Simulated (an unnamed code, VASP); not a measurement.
**GaCu: VASP beside the unnamed code**

INCAR

```
  PREC = Accurate
  ENCUT = 600
  EDIFF = 1E-6
  ISMEAR = 0
  SIGMA = 0.1
  LREAL = F
  LASPH = T
  NELM = 100
  ALGO = Fast
  ISIF = 3
  LWAVE = F
  LCHARG = F
  GGA = PE
  IBRION = 2
  NSW = 100
  EDIFFG = -0.01
```

The input KPOINTS:

```
regular mesh
0
Gamma
  18 18 18
```

POSCAR

```
GaCu
1.0
    0.0000000000      2.5434244549      2.5434244549
    2.5434244549      0.0000000000      2.5434244549
    2.5434244549      2.5434244549      0.0000000000
Ga Cu
1 1
Direct
    0.5000000000      0.5000000000      0.5000000000
    0.0000000000      0.0000000000      0.0000000000
```

Input for the unnamed code:

```yaml
crystal:
  lattice:
    - [0.0, 2.5434244549, 2.5434244549]
    - [2.5434244549, 0.0, 2.5434244549]
    - [2.5434244549, 2.5434244549, 0.0]
  atoms:
    - { symbol: Ga, position: [0.5, 0.5, 0.5] }
    - { symbol: Cu, position: [0.0, 0.0, 0.0] }
basis:
  ecutwfc: 420
kpoints:
  mp_grid: { grid: [18, 18, 18] }
hamiltonian:
  xc: pbe
scf:
  occupations: { method: gaussian, width: 0.1 }
output:
  forces: true
  stress: true
  eigenvalues: true
  write_density: true
  write_potential: true
  elf: true
  volumetric_format: npy
relax:
  adjacent_minimum: "off"
  f_tol: 0.01
  max_steps: 80
  cell: { stress_tol: 0.05 }
```

Alike in both runs: task relaxation of cell and atoms; functional PBE; k mesh 18 × 18 × 18; occupations gaussian, width 0.1 eV; no spin polarisation.

|  | VASP | unnamed code |
| --- | --- | --- |
| version | VASP 6.6.1 | unnamed code |
| potentials or method | VASP PAW PBE potentials, release 64 (Ga_d, Cu) | scalar-relativistic, plane waves, PAW |
| plane-wave cutoff (eV) | 600 | 420 |
| valence electrons in the cell | 24 | 32 |

The unnamed code gave:

- gap on the k mesh at the Fermi level, each at its own relaxed structure (eV): none
- relaxed volume (Å³/atom): 16.45
- relaxed length of the cell vector where the two differ most in proportion (Å): 3.597

Question: Estimate VASP's values.

Answer: gap on the k mesh at the Fermi level, each at its own relaxed structure (eV): none; relaxed volume (Å³/atom): 16.51; relaxed length of the cell vector where the two differ most in proportion (Å): 3.601.

A gap of «none» marks a metal or a gap that the smearing closes. VASP's potentials hold 24 valence electrons a cell and the unnamed code's 32, so a difference there can come from the potentials and not from the codes.

How long it took:

- unnamed code: 16 s of wall time on 1 thread of an Arm Neoverse V1, started by `dft run input.yaml --threads 1 --pin off --max-ram 2048MiB --backend cpu --events-out ev --progress --plain --runs-dir out`.

Each run was timed once on a host shared with other jobs, which can slow it. The unnamed code's time covers its whole relaxation, of 2 steps. The unnamed code was a development build. These times show the scale of the cost.
